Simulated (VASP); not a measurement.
# SiMo5 (F-43m) in VASP: notebook

The runs below take SiMo5 through single point, with PBE.

All numbers are computed with VASP 6.6.1; they aren't measurements. Logs are shortened: lines on timing, memory, paths and dates and some standing lists are left out, and cuts for length are marked.

### Step 1. The cell of the first run

Symmetry: F-43m, No. 216, cubic system. The conventional cell has a = 7.293 Å, b = 7.293 Å, c = 7.293 Å, α = 90.00°, β = 90.00°, γ = 90.00°. Within 4.0 Å of Si (site symmetry -43m) lie 16 Mo at 3.02 to 3.16 Å. Mo (site symmetry -43m) has 12 Mo at 3.02 Å and 4 Si at 3.16 Å within 4.0 Å. Mo (site symmetry 3m) has 9 Mo at 2.57 to 3.02 Å and 3 Si at 3.02 Å within 3.4 Å.

### Step 2. Single point, PBE

File INCAR:

```
SYSTEM = SiMo5
PREC = Accurate ; ENCUT = 500
EDIFF = 1E-6 ; ISMEAR = 0
SIGMA = 0.2 ; LREAL = .False.
LASPH = .True. ; NELM = 120
ALGO = Normal ; ISIF = 2
LWAVE = .False. ; LCHARG = .False.
GGA = PE ; NBANDS = 46
GGA_COMPAT = .False.
```

File KPOINTS:

```
regular mesh
0
Gamma
  4 4 4
  0 0 0
```

File POSCAR:

```
SiMo5
1.0
    0.0000000000      3.6467339215      3.6467339215
    3.6467339215      0.0000000000      3.6467339215
    3.6467339215      3.6467339215      0.0000000000
Si Mo
1 5
Direct
    0.0000000000      0.0000000000      0.0000000000
    0.7500000000      0.7500000000      0.7500000000
    0.3746688734      0.3746688734      0.8759933799
    0.3746688734      0.8759933799      0.3746688734
    0.8759933799      0.3746688734      0.3746688734
    0.3746688734      0.3746688734      0.3746688734
```

Potentials or basis: VASP PAW PBE potentials, release 64 (Si, Mo_sv).

On the command line:

```bash
$ cat potpaw_PBE.64/Si/POTCAR potpaw_PBE.64/Mo_sv/POTCAR > POTCAR
$ mpirun -np 1 vasp_std > vasp.out
```

OUTCAR:

```text
SYSTEM = SiMo5
   PREC = Accurate
   ENCUT = 500
   EDIFF = 1E-6
   ISMEAR = 0
   LREAL = .False.
   LASPH = .True.
   NELM = 120
   ISIF = 2
   GGA = PE

 ion  position               nearest neighbor table
   1  0.000  0.000  0.000-   4 3.02   5 3.02   3 3.02   5 3.02   3 3.02   4 3.02   6 3.02   6 3.02
                             6 3.02   3 3.02   4 3.02   5 3.02   2 3.16   2 3.16   2 3.16   2 3.16
   2  0.750  0.750  0.750-   4 3.02   5 3.02   3 3.02   6 3.02   6 3.02   6 3.02   4 3.02   5 3.02
                             3 3.02   3 3.02   5 3.02   4 3.02   1 3.16   1 3.16   1 3.16   1 3.16
   3  0.375  0.375  0.876-   4 2.57   5 2.57   6 2.57   4 2.59   5 2.59   6 2.59   1 3.02   1 3.02
                             1 3.02   2 3.02   2 3.02   2 3.02
   4  0.375  0.876  0.375-   3 2.57   5 2.57   6 2.57   5 2.59   3 2.59   6 2.59   1 3.02   1 3.02
                             1 3.02   2 3.02   2 3.02   2 3.02
   5  0.876  0.375  0.375-   3 2.57   4 2.57   6 2.57   4 2.59   3 2.59   6 2.59   1 3.02   1 3.02
                             1 3.02   2 3.02   2 3.02   2 3.02
   6  0.375  0.375  0.375-   3 2.57   4 2.57   5 2.57   5 2.59   4 2.59   3 2.59   1 3.02   1 3.02
                             1 3.02   2 3.02   2 3.02   2 3.02

  LATTYP: Found a face centered cubic cell.
 ALAT       =     7.2934678430

  Lattice vectors:

 A1 = (   0.0000000000,   3.6467339215,   3.6467339215)
 A2 = (   3.6467339215,   0.0000000000,   3.6467339215)
 A3 = (   3.6467339215,   3.6467339215,   0.0000000000)

Analysis of symmetry for initial positions (statically):
=====================================================================
 Subroutine PRICEL returns:
 Original cell was already a primitive cell.

 Routine SETGRP: Setting up the symmetry group for a
 face centered cubic supercell.

 Subroutine GETGRP returns: Found 24 space group operations
 (whereof 24 operations were pure point group operations)
 out of a pool of 48 trial point group operations.

The static configuration has the point symmetry T_d .

Analysis of symmetry for dynamics (positions and initial velocities):
=====================================================================
 Subroutine PRICEL returns:
 Original cell was already a primitive cell.

 Routine SETGRP: Setting up the symmetry group for a
 face centered cubic supercell.

 Subroutine GETGRP returns: Found 24 space group operations
 (whereof 24 operations were pure point group operations)
 out of a pool of 48 trial point group operations.

The dynamic configuration has the point symmetry T_d .

 Subroutine INISYM returns: Found 24 space group operations
 (whereof 24 operations are pure point group operations),
 and found     1 'primitive' translations

----------------------------------------------------------------------------------------

                                     Primitive cell

  volume of cell :      96.9934

  direct lattice vectors                    reciprocal lattice vectors
     0.000000000  3.646733922  3.646733922    -0.137108989  0.137108989  0.137108989
     3.646733922  0.000000000  3.646733922     0.137108989 -0.137108989  0.137108989
     3.646733922  3.646733922  0.000000000     0.137108989  0.137108989 -0.137108989

  length of vectors
     5.157260570  5.157260570  5.157260570     0.237479735  0.237479735  0.237479735

  position of ions in fractional coordinates (direct lattice)
     0.000000000  0.000000000  0.000000000
     0.750000000  0.750000000  0.750000000
     0.374668873  0.374668873  0.875993380
     0.374668873  0.875993380  0.374668873
     0.875993380  0.374668873  0.374668873
     0.374668873  0.374668873  0.374668873

  ion indices of the primitive-cell ions
   primitive index   ion index
                 1           1
                 2           2
                 3           3
                 4           4
                 5           5
                 6           6

----------------------------------------------------------------------------------------

 KPOINTS: regular mesh

Automatic generation of k-mesh.
 Grid dimensions read from file:
 generate k-points for:    4    4    4

 Generating k-lattice:

  Cartesian coordinates                     Fractional coordinates (reciprocal lattice)
    -0.034277247  0.034277247  0.034277247     0.250000000  0.000000000  0.000000000
     0.034277247 -0.034277247  0.034277247     0.000000000  0.250000000  0.000000000
     0.034277247  0.034277247 -0.034277247     0.000000000  0.000000000  0.250000000

  Length of vectors
     0.059369934  0.059369934  0.059369934

  Shift w.r.t. Gamma in fractional coordinates (k-lattice)
     0.000000000  0.000000000  0.000000000

 Subroutine IBZKPT returns following result:
 ===========================================

 Found      8 irreducible k-points:

 Following reciprocal coordinates:
            Coordinates               Weight
  0.000000  0.000000  0.000000      1.000000
  0.250000  0.000000  0.000000      8.000000
  0.500000  0.000000  0.000000      4.000000
  0.250000  0.250000  0.000000      6.000000
  0.500000  0.250000  0.000000     24.000000
 -0.250000  0.250000  0.000000     12.000000
  0.500000  0.500000  0.000000      3.000000
 -0.250000  0.500000  0.250000      6.000000
   k-points           NKPTS =      8   k-points in BZ     NKDIM =      8   number of bands    NBANDS=     46
   number of dos      NEDOS =    301   number of ions     NIONS =      6
   total plane-waves  NPLWV =  64000
   dimension x,y,z NGX =    40 NGY =   40 NGZ =   40
   dimension x,y,z NGXF=    80 NGYF=   80 NGZF=   80
   ions per type =               1   5
   NGX,Y,Z   is equivalent  to a cutoff of  12.89, 12.89, 12.89 a.u.
   NGXF,Y,Z  is equivalent  to a cutoff of  25.79, 25.79, 25.79 a.u.
 SYSTEM =  SiMo5
   PREC   = accura    normal or accurate (medium, high low for compatibility)
   ISTART =      0    job   : 0-new  1-cont  2-samecut
   ICHARG =      2    charge: 1-file 2-atom 10-const
   ISPIN  =      1    spin polarized calculation?
   LNONCOLLINEAR =      F non collinear calculations
   LSORBIT =      F    spin-orbit coupling
   LASPH  =      T    aspherical Exc in radial PAW
   ENCUT  =  500.0 eV  36.75 Ry    6.06 a.u.   9.40  9.40  9.40*2*pi/ulx,y,z
   NELM   =    120;   NELMIN=  2; NELMDL= -5     # of ELM steps
   EDIFF  = 0.1E-05   stopping-criterion for ELM
   LREAL  =      F    real-space projection
   EDIFFG = 0.1E-04   stopping-criterion for IOM
   NSW    =      0    number of steps for IOM
   IBRION =     -1    ionic relax: 0-MD 1-quasi-New 2-CG
   NFREE  =      0    steps in history (QN), initial steepest desc. (CG)
   ISIF   =      2    stress and relaxation
   ISYM   =      2    0-nonsym 1-usesym 2-fastsym
   POTIM  = 0.5000    time-step for ionic-motion
   TEBEG  =    0.0;   TEEND  =   0.0 temperature during run
   PSTRESS=    0.0 pullay stress
   NELECT =      74.0000    total number of electrons
   NUPDOWN=      -1.0000    fix difference up-down
   EMIN   =  10.00;   EMAX   =-10.00  energy-range for DOS
   EFERMI =   0.00;   METHOD = LEGACY
   ISMEAR =     0;   SIGMA  =   0.20  broadening in eV -4-tet -1-fermi 0-gaus
   EFERMI_NEDOS =   21; number of points for ismear=-14 and -15
   IALGO  =     38    algorithm
   IMIX   =      4    mixing-type and parameters
     AMIX     =   0.40;   BMIX     =  1.00
     AMIX_MAG =   1.60;   BMIX_MAG =  1.00
  volume/ion in A,a.u.               =      16.17       109.09
  Fermi-wavevector in a.u.,A,eV,Ry     =   1.495907  2.826855 30.446280  2.237738
  Thomas-Fermi vector in A             =   2.607992
   LORBIT       =      0    0 simple, 1 ext, 2 COOP (PROOUT), +10 PAW based schemes
   GGA     = PE    functional components
   LHFCALC =     F    Hartree Fock is set to
   AEXX    =    0.0000 exact exchange contribution
   IVDW    =     0    specifies the selected vdW correction
   LEPSILON=     F    determine dielectric tensor
   LRPA    =     F    only Hartree local field effects (RPA)
 non-spin polarized calculation
 Gauss-broadening in eV      SIGMA  =   0.20
  energy-cutoff  :      500.00
  volume of cell :       96.99
 maximum number of plane-waves:      2488
 NGX is ok and might be reduce to    40
   NGX = 19   NGY = 19   NGZ = 19

 number of electron      73.9999995 magnetization

 Free energy of the ion-electron system (eV)
  ---------------------------------------------------
  ext. energy  EPLUGINS =         0.00000000
  ---------------------------------------------------
  free energy    TOTEN  =       -57.89137585 eV

  energy without entropy =      -57.78398503  energy(sigma->0) =      -57.83768044

 E-fermi :  11.5771     XC(G=0): -12.7231

 val. band max:       11.5749304338   @ k =   0.5000   0.0000   0.0000
 cond. band min:      11.6147251520   @ k =  -0.2500   0.5000   0.2500
 fundamental gap:      0.0397947182
 Fermi energy:        11.5770518549

 k-point     1 :       0.0000    0.0000    0.0000
  band No.  band energies     occupation
      1     -49.6809      2.00000
      2     -49.5807      2.00000
      3     -49.1962      2.00000
      4     -49.1962      2.00000
      5     -49.1962      2.00000
      6     -25.1156      2.00000
[... 38 lines left out ...]
     45      14.8431      0.00000
     46      14.8431      0.00000

 k-point     2 :       0.2500    0.0000    0.0000
  band No.  band energies     occupation
      1     -49.6583      2.00000
      2     -49.5606      2.00000
      3     -49.2425      2.00000
      4     -49.1965      2.00000
      5     -49.1965      2.00000
      6     -24.9220      2.00000
[... 38 lines left out ...]
     45      13.9099      0.00000
     46      14.4998      0.00000

 k-point     3 :       0.5000    0.0000    0.0000
  band No.  band energies     occupation
      1     -49.6420      2.00000
      2     -49.5183      2.00000
      3     -49.3048      2.00000
      4     -49.1967      2.00000
      5     -49.1967      2.00000
      6     -24.7121      2.00000
[... 234 lines left out ...]
     45      13.7714      0.00000
     46      13.7837      0.00000

 k-point     8 :      -0.2500    0.5000    0.2500
  band No.  band energies     occupation
      1     -49.6391      2.00000
      2     -49.4214      2.00000
      3     -49.4069      2.00000
      4     -49.1972      2.00000
      5     -49.1965      2.00000
      6     -24.2558      2.00000
[... 38 lines left out ...]
     45      13.8943      0.00000
     46      13.8957      0.00000

------------------------ aborting loop because EDIFF is reached ----------------------------------------

  FORCE on cell =-STRESS in cart. coord.  units (eV):
  Direction    XX          YY          ZZ          XY          YZ          ZX
  --------------------------------------------------------------------------------------
  -------------------------------------------------------------------------------------
  Total        0.3827482      0.3827482      0.3827482      0.0000000      0.0000000     -0.0000000
  in kB        6.3223941      6.3223941      6.3223941      0.0000000      0.0000000     -0.0000000
  external PRESSURE =       6.3223941 kB  Pullay stress =       0.0000000 kB

 VOLUME and BASIS-vectors are now :
 -----------------------------------------------------------------------------
  energy-cutoff  :      500.00
  volume of cell :       96.99
      direct lattice vectors                 reciprocal lattice vectors
     0.000000000  3.646733922  3.646733922    -0.137108989  0.137108989  0.137108989
     3.646733922  0.000000000  3.646733922     0.137108989 -0.137108989  0.137108989
     3.646733922  3.646733922  0.000000000     0.137108989  0.137108989 -0.137108989

 POSITION                                       TOTAL-FORCE (eV/Angst)
 -----------------------------------------------------------------------------------
      0.00000      0.00000      0.00000        -0.000000      0.000000      0.000000
      5.47010      5.47010      5.47010        -0.000000      0.000000      0.000000
      4.56083      4.56083      2.73264         0.011694      0.011694     -0.011694
      4.56083      2.73264      4.56083         0.011694     -0.011694      0.011694
      2.73264      4.56083      4.56083        -0.011694      0.011694      0.011694
      2.73264      2.73264      2.73264        -0.011694     -0.011694     -0.011694
 -----------------------------------------------------------------------------------
    total drift:                               -0.000001     -0.000001     -0.000001

  FREE ENERGIE OF THE ION-ELECTRON SYSTEM (eV)
  ---------------------------------------------------
  free  energy   TOTEN  =       -57.8913758473 eV

  energy  without entropy=      -57.7839850293  energy(sigma->0) =      -57.83768044
```

It took 52 s on 1 thread of AMD EPYC 9R45 (Zen 5), shared host; peak memory 0.2 GiB.

Results:

| Item | Value |
| --- | --- |
| Free energy | -57.8914 eV |
| Pressure | 0.6 GPa |
| Largest force | 0.020 eV/Å |
| Band gap on the k mesh | zero (band 37 reaches 12.90 eV, above the bottom of band 38 at 10.79 eV) |

Forces on the atoms (eV/Å):
```
Si   0.000  0.000  0.000
Mo   0.000  0.000  0.000
Mo   0.012  0.012 -0.012
Mo   0.012 -0.012  0.012
Mo  -0.012  0.012  0.012
Mo  -0.012 -0.012 -0.012
```

Caveat: the k points lie up to 0.37 Å⁻¹ apart.

(Continued in part 2 of 3.)
